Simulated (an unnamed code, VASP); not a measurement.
**Two plane-wave programs on TaN**

```
Ta N
1.0
     0.00000    2.01558    2.17900
     2.34242    0.00000    2.17900
     2.34242    2.01558    0.00000
Ta N
1 1
Cartesian
  2.3424 2.0156 2.1790
  0.0000 0.0000 0.0000
```

Change from the starting cell: strain +0.0750 x Voigt [1, -1, 0, 0, 0, 0], atoms carried along.

Alike in both runs: task single point; functional PBEsol; k mesh 18 × 18 × 18; occupations gaussian, width 0.15 eV; no spin polarisation.

|  | VASP | unnamed code |
| --- | --- | --- |
| version | VASP 6.6.1 | unnamed code |
| potentials or method | VASP PAW PBE potentials, release 64 (Ta_pv, N) | scalar-relativistic, plane waves, PAW |
| plane-wave cutoff (eV) | 520 | 420 |
| valence electrons in the cell | 16 | 18 |

The unnamed code gave:

* gap on the k mesh at the Fermi level (eV): none
* pressure (GPa): 22.4
* traceless stress, the component that is largest in VASP (GPa): 56.26

Estimate VASP's values.

gap on the k mesh at the Fermi level (eV): none; pressure (GPa): 23.7; traceless stress, the component that is largest in VASP (GPa): 56.99.

VASP's potentials were made for PBE, not for PBEsol. A gap of «none» marks a metal or a gap that the smearing closes. VASP's potentials hold 16 valence electrons a cell and the unnamed code's 18, so a difference there can come from the potentials and not from the codes.

Spin-orbit coupling is off throughout.

Cost of the runs:

- unnamed code: 12 s of wall time on 1 thread of an Intel Xeon Platinum 8488C (Sapphire Rapids), started by `dft run input.yaml --threads 1 --pin off --max-ram 2560MiB --backend cpu --events-out ev --progress --plain --runs-dir out`.

Each run was timed once on a shared host, so it is rough. A run may also have computed things that aren't shown. The unnamed code was a development build.
